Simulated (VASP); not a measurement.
# CoPtO2 (R-3m) in VASP: settings compared, part 2 of 2

VASP 6.6.1.

### Step 5. Single point, PBEsol, collinear spin, ferromagnetic start

This run uses another cell than the first one, of 10.67 Å³/atom.

File INCAR:

```
ALGO = Normal
EDIFF = 1E-6
ENCUT = 520
GGA = PS
ISIF = 2
ISMEAR = -1
ISPIN = 2
LASPH = T
LCHARG = F
LMAXMIX = 4
LORBIT = 11
LREAL = F
LWAVE = F
MAGMOM = 0 2 0 0
NBANDS = 28
NELM = 150
PREC = Accurate
SIGMA = 0.05
```

File KPOINTS:

```
k-points
0
Gamma
  11 11 11
```

File POSCAR:

```
CoPtO2
1.0
    1.4308545474      0.8261042581      6.0175479291
   -1.4308545474      0.8261042581      6.0175479291
    0.0000000000     -1.6522085162      6.0175479291
Pt Co O
1 1 2
Direct
    0.0000000000      0.0000000000      0.0000000000
    0.5000000000      0.5000000000      0.5000000000
    0.1122440300      0.1122440300      0.1122440300
    0.8877559700      0.8877559700      0.8877559700
```

Potentials or basis: VASP PAW PBE potentials, release 64 (Pt, Co, O).

Run with:

```
$ cat potpaw_PBE.64/Pt/POTCAR potpaw_PBE.64/Co/POTCAR potpaw_PBE.64/O/POTCAR > POTCAR
$ mpirun -np 1 vasp_std > vasp.out
```

OUTCAR:

```text
EDIFF = 1E-6
   ENCUT = 520
   GGA = PS
   ISIF = 2
   ISMEAR = -1
   ISPIN = 2
   LASPH = T
   LORBIT = 11
   LREAL = F
   NELM = 150
   PREC = Accurate

 ion  position               nearest neighbor table
   1  0.000  0.000  0.000-   3 2.03   4 2.03
   2  0.500  0.500  0.500-   3 1.92   4 1.92   3 1.92   3 1.92   4 1.92   4 1.92
   3  0.112  0.112  0.112-   2 1.92   2 1.92   2 1.92   1 2.03
   4  0.888  0.888  0.888-   2 1.92   2 1.92   2 1.92   1 2.03
[... 1673 lines left out ...]
  energy-cutoff  :      520.00
  volume of cell :       42.68
      direct lattice vectors                 reciprocal lattice vectors
     1.430854547  0.826104258  6.017547929     0.349441528  0.201750161  0.055393549
    -1.430854547  0.826104258  6.017547929    -0.349441528  0.201750161  0.055393549
     0.000000000 -1.652208516  6.017547929     0.000000000 -0.403500321  0.055393549

 POSITION                                       TOTAL-FORCE (eV/Angst)
 -----------------------------------------------------------------------------------
      0.00000      0.00000      0.00000         0.000000     -0.000000      0.000000
      0.00000      0.00000      9.02632        -0.000000     -0.000000     -0.000000
      0.00000      0.00000      2.02630         0.000000      0.000000      0.064108
      0.00000      0.00000     16.02634         0.000000     -0.000000     -0.064108
 -----------------------------------------------------------------------------------
    total drift:                               -0.000000      0.000000     -0.000000

  FREE ENERGIE OF THE ION-ELECTRON SYSTEM (eV)
  ---------------------------------------------------
  free  energy   TOTEN  =       -28.6646265578 eV

  energy  without entropy=      -28.6583178499  energy(sigma->0) =      -28.66147220

 total charge

# of ion       s       p       d       tot
------------------------------------------
    1        0.625   0.527   7.973   9.124
    2        0.414   0.624   7.327   8.365
    3        1.551   3.408   0.000   4.959
    4        1.551   3.408   0.000   4.959
--------------------------------------------------
tot          4.141   7.966  15.300  27.407

 magnetization (x)

# of ion       s       p       d       tot
------------------------------------------
    1       -0.000  -0.000  -0.000  -0.000
    2        0.000   0.000   0.000   0.000
    3        0.000  -0.000   0.000  -0.000
    4        0.000  -0.000   0.000  -0.000
--------------------------------------------------
tot         -0.000  -0.000   0.000   0.000
```

OSZICAR:

```text
N       E                     dE             d eps       ncg     rms          rms(c)
DAV:   1     0.233551778738E+03    0.23355E+03   -0.14504E+04 16616   0.121E+03
DAV:   2    -0.145973046554E+02   -0.24815E+03   -0.22113E+03 17044   0.306E+02
DAV:   3    -0.330658061812E+02   -0.18469E+02   -0.17628E+02 18752   0.902E+01
DAV:   4    -0.333512488696E+02   -0.28544E+00   -0.28467E+00 18552   0.112E+01
DAV:   5    -0.333569159081E+02   -0.56670E-02   -0.56664E-02 19588   0.161E+00    0.285E+01
DAV:   6    -0.432430032693E+02   -0.98861E+01   -0.77714E+01 19816   0.101E+02    0.542E+01
DAV:   7    -0.299279882044E+02    0.13315E+02   -0.21179E+01 21640   0.816E+01    0.155E+01
DAV:   8    -0.288074263078E+02    0.11206E+01   -0.44978E+00 22548   0.367E+01    0.799E+00
DAV:   9    -0.286776138695E+02    0.12981E+00   -0.10368E+00 19692   0.944E+00    0.355E+00
DAV:  10    -0.286659136699E+02    0.11700E-01   -0.78374E-02 22740   0.323E+00    0.138E+00
DAV:  11    -0.286639261576E+02    0.19875E-02   -0.16163E-02 20272   0.119E+00    0.418E-01
DAV:  12    -0.286646096648E+02   -0.68351E-03   -0.14692E-03 21264   0.402E-01    0.131E-01
DAV:  13    -0.286646273248E+02   -0.17660E-04   -0.20528E-04 22256   0.132E-01    0.609E-02
DAV:  14    -0.286646272439E+02    0.80880E-07   -0.22779E-05 20508   0.549E-02    0.328E-02
DAV:  15    -0.286646265578E+02    0.68608E-06   -0.35897E-06 19000   0.156E-02
   1 F= -.28664627E+02 E0= -.28661472E+02  d E =-.630871E-02  mag=     0.0003
```

stdout:

```text
POSCAR found type information on POSCAR PtCoO
 POSCAR found :  3 types and       4 ions
 scaLAPACK will be used
 -----------------------------------------------------------------------------
|                                                                             |
|                                                                             |
|     You enforced a specific xc type in the INCAR file but a different       |
|     I HOPE YOU KNOW WHAT YOU ARE DOING!                                     |
|                                                                             |
 -----------------------------------------------------------------------------

 LDA part: xc-table for (Slater+PW92), standard interpolation
 POSCAR, INCAR and KPOINTS ok, starting setup
 FFT: planning ... GRIDC
 FFT: planning ... GRID_SOFT
 FFT: planning ... GRID
 WAVECAR not read
 entering main loop
```

It took 34 min on 1 thread of Oxide Virtual Turin-like, shared host; peak memory 0.56 GiB.

Results:

```
Free energy                                           : -28.6646 eV
Pressure                                              : -13.7 GPa
Largest force                                         : 0.064 eV/Å
Net moment                                            : 0.00 μB per cell
Valence electrons inside the program's atomic spheres : Pt 9.12; Co 8.37; O 4.96
```

Forces on the atoms (eV/Å):
```
Pt   0.000  0.000  0.000
Co   0.000  0.000  0.000
O    0.000  0.000  0.064
O    0.000  0.000 -0.064
```

Levels at points of the mesh, in eV from the Fermi level:
Spin up:
```csv
k point,band 14,band 15,band 16,band 17,band 18,band 19
"(0.00, 0.00, 0.00)",-1.52,-1.52,-1.39,1.77,1.77,2.51
```
Spin down:
```tsv
k point	band 14	band 15	band 16	band 17	band 18	band 19
(0.00, 0.00, 0.00)	-1.52	-1.52	-1.38	1.77	1.77	2.51
```

Caveat: the cell stands under tension; the moments typed at the start vanished in this run; the PAW data sets were made with another functional, which shifts forces and pressure a little; spin-orbit coupling is left out, which moves the levels of the heavy elements; semilocal functionals often make such compounds metallic where correlation or magnetic order opens a gap, which also shifts bond lengths.

### Step 6. Single point, LDA, collinear spin, ferromagnetic start

This run uses another cell than the first one, of 10.87 Å³/atom.

File INCAR:

```
SYSTEM = CoPtO2
PREC = Accurate
ENCUT = 520
EDIFF = 1E-6
ISMEAR = -1
SIGMA = 0.05
LREAL = .FALSE.
LASPH = .TRUE.
NELM = 150
ALGO = Normal
ISIF = 2
LWAVE = .FALSE.
LCHARG = .FALSE.
ISPIN = 2
MAGMOM = 0 2 0 0
LORBIT = 11
LMAXMIX = 4
GGA = CA
NBANDS = 28
```

File KPOINTS:

```
regular mesh
0
G
  11 11 11
  0 0 0
```

File POSCAR:

```
CoPtO2
1.0
    1.4399685164      0.8313662105      6.0558772933
   -1.4399685164      0.8313662105      6.0558772933
    0.0000000000     -1.6627324211      6.0558772933
Pt Co O
1 1 2
Direct
    0.0000000000      0.0000000000      0.0000000000
    0.5000000000      0.5000000000      0.5000000000
    0.1122440300      0.1122440300      0.1122440300
    0.8877559700      0.8877559700      0.8877559700
```

Potentials or basis: VASP PAW LDA potentials, release 64 (Pt, Co, O).

Run with:

```
$ cat potpaw_LDA.64/Pt/POTCAR potpaw_LDA.64/Co/POTCAR potpaw_LDA.64/O/POTCAR > POTCAR
$ mpirun -np 1 vasp_std > vasp.out
```

OUTCAR:

```text
SYSTEM = CoPtO2
   PREC = Accurate
   ENCUT = 520
   EDIFF = 1E-6
   ISMEAR = -1
   LREAL = .FALSE.
   LASPH = .TRUE.
   NELM = 150
   ISIF = 2
   ISPIN = 2
   LORBIT = 11
   GGA = CA

 ion  position               nearest neighbor table
   1  0.000  0.000  0.000-   3 2.04   4 2.04
   2  0.500  0.500  0.500-   3 1.93   4 1.93   3 1.93   3 1.93   4 1.93   4 1.93
   3  0.112  0.112  0.112-   2 1.93   2 1.93   2 1.93   1 2.04
   4  0.888  0.888  0.888-   2 1.93   2 1.93   2 1.93   1 2.04

  LATTYP: Found a trigonal (rhomboedric) cell.
 ALAT       =     6.2799943388
 COS(alpha) =     0.8948480128

  Lattice vectors:

 A1 = (   1.4399685164,   0.8313662105,   6.0558772933)
 A2 = (  -1.4399685164,   0.8313662105,   6.0558772933)
 A3 = (   0.0000000000,  -1.6627324211,   6.0558772933)

Analysis of symmetry for initial positions (statically):
=====================================================================
 Subroutine PRICEL returns:
 Original cell was already a primitive cell.

 Routine SETGRP: Setting up the symmetry group for a
 trigonal (rhombohedral) supercell.

 Subroutine GETGRP returns: Found 12 space group operations
 (whereof 12 operations were pure point group operations)
 out of a pool of 12 trial point group operations.

The static configuration has the point symmetry D_3d.

Analysis of symmetry for dynamics (positions and initial velocities):
=====================================================================
 Subroutine PRICEL returns:
 Original cell was already a primitive cell.

 Routine SETGRP: Setting up the symmetry group for a
 trigonal (rhombohedral) supercell.

 Subroutine GETGRP returns: Found 12 space group operations
 (whereof 12 operations were pure point group operations)
 out of a pool of 12 trial point group operations.

The dynamic configuration has the point symmetry D_3d.

Analysis of structural, dynamic, and magnetic symmetry:
=====================================================================
 Subroutine PRICEL returns:
 Original cell was already a primitive cell.

 Routine SETGRP: Setting up the symmetry group for a
 trigonal (rhombohedral) supercell.

 Subroutine GETGRP returns: Found 12 space group operations
 (whereof 12 operations were pure point group operations)
 out of a pool of 12 trial point group operations.

The overall configuration has the point symmetry D_3d.

 Subroutine INISYM returns: Found 12 space group operations
 (whereof 12 operations are pure point group operations),
 and found     1 'primitive' translations

----------------------------------------------------------------------------------------

                                     Primitive cell

  volume of cell :      43.4984

  direct lattice vectors                    reciprocal lattice vectors
     1.439968516  0.831366211  6.055877293     0.347229814  0.200473227  0.055042947
    -1.439968516  0.831366211  6.055877293    -0.347229814  0.200473227  0.055042947
     0.000000000 -1.662732421  6.055877293     0.000000000 -0.400946453  0.055042947

  length of vectors
     6.279994339  6.279994339  6.279994339     0.404707035  0.404707035  0.404707035

  position of ions in fractional coordinates (direct lattice)
     0.000000000  0.000000000  0.000000000
     0.500000000  0.500000000  0.500000000
     0.112244030  0.112244030  0.112244030
[... 81 lines left out ...]
   LREAL  =      F    real-space projection
   EDIFFG = 0.1E-04   stopping-criterion for IOM
   NSW    =      0    number of steps for IOM
   IBRION =     -1    ionic relax: 0-MD 1-quasi-New 2-CG
   NFREE  =      0    steps in history (QN), initial steepest desc. (CG)
   ISIF   =      2    stress and relaxation
   ISYM   =      2    0-nonsym 1-usesym 2-fastsym
   POTIM  = 0.5000    time-step for ionic-motion
   TEBEG  =    0.0;   TEEND  =   0.0 temperature during run
   PSTRESS=    0.0 pullay stress
   NELECT =      31.0000    total number of electrons
   NUPDOWN=      -1.0000    fix difference up-down
   EMIN   =  10.00;   EMAX   =-10.00  energy-range for DOS
   EFERMI =   0.00;   METHOD = LEGACY
   ISMEAR =    -1;   SIGMA  =   0.05  broadening in eV -4-tet -1-fermi 0-gaus
   EFERMI_NEDOS =   21; number of points for ismear=-14 and -15
   IALGO  =     38    algorithm
   IMIX   =      4    mixing-type and parameters
     AMIX     =   0.40;   BMIX     =  1.00
     AMIX_MAG =   1.60;   BMIX_MAG =  1.00
  volume/ion in A,a.u.               =      10.87        73.39
  Fermi-wavevector in a.u.,A,eV,Ry     =   1.462303  2.763353 29.093764  2.138331
  Thomas-Fermi vector in A             =   2.578533
   LORBIT       =     11    0 simple, 1 ext, 2 COOP (PROOUT), +10 PAW based schemes
   GGA     = CA    functional components
   LHFCALC =     F    Hartree Fock is set to
   AEXX    =    0.0000 exact exchange contribution
   IVDW    =     0    specifies the selected vdW correction
   LEPSILON=     F    determine dielectric tensor
   LRPA    =     F    only Hartree local field effects (RPA)
 spin polarized calculation
  energy-cutoff  :      520.00
  volume of cell :       43.50
 maximum number of plane-waves:      1198
   NGX = 23   NGY = 23   NGZ = 23

 number of electron      30.9999998 magnetization      -0.0001983

 number of electron      30.9999998 magnetization       0.0003037

 Free energy of the ion-electron system (eV)
  ---------------------------------------------------
  ext. energy  EPLUGINS =         0.00000000
  ---------------------------------------------------
  free energy    TOTEN  =       -30.58946625 eV

  energy without entropy =      -30.58214405  energy(sigma->0) =      -30.58580515

 E-fermi :   7.4851     XC(G=0): -12.7792

 val. band max:        7.4582995327   @ k =  -0.3636  -0.3636   0.0909
 cond. band min:       7.4978596579   @ k =   0.4545   0.4545  -0.0000
 fundamental gap:      0.0395601251
 Fermi energy:         7.4851425972

 spin component 1

 k-point     1 :       0.0000    0.0000    0.0000
  band No.  band energies     occupation
      1     -13.2104      1.00000
      2     -11.4418      1.00000
      3      -1.5886      1.00000
      4       0.9392      1.00000
      5       1.4347      1.00000
      6       1.4347      1.00000
[... 709 lines left out ...]
     26      24.5071      0.00000
     27      25.0549      0.00000

 [... further k-points ...]

 spin component 2

 k-point     1 :       0.0000    0.0000    0.0000
  band No.  band energies     occupation
      1     -13.2104      1.00000
      2     -11.4418      1.00000
      3      -1.5886      1.00000
      4       0.9391      1.00000
      5       1.4349      1.00000
      6       1.4349      1.00000
[... 709 lines left out ...]
     26      24.5071      0.00000
     27      25.0549      0.00000

 [... further k-points ...]

 [bands above 27 left out]

------------------------ aborting loop because EDIFF is reached ----------------------------------------

  FORCE on cell =-STRESS in cart. coord.  units (eV):
  Direction    XX          YY          ZZ          XY          YZ          ZX
  --------------------------------------------------------------------------------------
  -------------------------------------------------------------------------------------
  Total       -5.7832459     -5.7832459     -7.7147942      0.0000000      0.0000000      0.0000000
  in kB     -213.0142025   -213.0142025   -284.1588895      0.0000000      0.0000000      0.0000000
  external PRESSURE =    -236.7290982 kB  Pullay stress =       0.0000000 kB

 VOLUME and BASIS-vectors are now :
 -----------------------------------------------------------------------------
  energy-cutoff  :      520.00
  volume of cell :       43.50
      direct lattice vectors                 reciprocal lattice vectors
     1.439968516  0.831366211  6.055877293     0.347229814  0.200473227  0.055042947
    -1.439968516  0.831366211  6.055877293    -0.347229814  0.200473227  0.055042947
     0.000000000 -1.662732421  6.055877293     0.000000000 -0.400946453  0.055042947

 POSITION                                       TOTAL-FORCE (eV/Angst)
 -----------------------------------------------------------------------------------
      0.00000      0.00000      0.00000        -0.000000      0.000000     -0.000000
      0.00000     -0.00000      9.08382         0.000000      0.000000     -0.000000
      0.00000     -0.00000      2.03921        -0.000000     -0.000000      0.192264
      0.00000     -0.00000     16.12842        -0.000000      0.000000     -0.192264
 -----------------------------------------------------------------------------------
    total drift:                                0.000000      0.000000     -0.000000

  FREE ENERGIE OF THE ION-ELECTRON SYSTEM (eV)
  ---------------------------------------------------
  free  energy   TOTEN  =       -30.5894662472 eV

  energy  without entropy=      -30.5821440461  energy(sigma->0) =      -30.58580515

 total charge

# of ion       s       p       d       tot
------------------------------------------
    1        0.620   0.505   7.966   9.091
    2        0.406   0.601   7.322   8.329
    3        1.544   3.391   0.000   4.936
    4        1.544   3.391   0.000   4.936
--------------------------------------------------
tot          4.115   7.888  15.288  27.291

 magnetization (x)

# of ion       s       p       d       tot
------------------------------------------
    1       -0.000  -0.000  -0.000  -0.000
    2        0.000   0.000   0.000   0.000
    3        0.000  -0.000   0.000  -0.000
    4        0.000  -0.000   0.000  -0.000
--------------------------------------------------
tot          0.000  -0.000   0.000   0.000
```

It took 34 min on 1 thread of Oxide Virtual Turin-like, shared host; peak memory 0.44 GiB.

Results:

```
Free energy                                           : -30.5895 eV
Pressure                                              : -23.7 GPa
Largest force                                         : 0.192 eV/Å
Net moment                                            : 0.00 μB per cell
Valence electrons inside the program's atomic spheres : Pt 9.09; Co 8.33; O 4.94
```

Forces on the atoms (eV/Å):
```
Pt   0.000  0.000  0.000
Co   0.000  0.000  0.000
O    0.000  0.000  0.192
O    0.000  0.000 -0.192
```

Caveat: the stress differs along the axes, from -28 to -21 GPa; the moments typed at the start vanished in this run; spin-orbit coupling is left out, which moves the levels of the heavy elements; semilocal functionals often make such compounds metallic where correlation or magnetic order opens a gap, which also shifts bond lengths. With open d or f shells a metallic result of LDA can be an artefact of self-interaction; +U or a hybrid may open a gap.
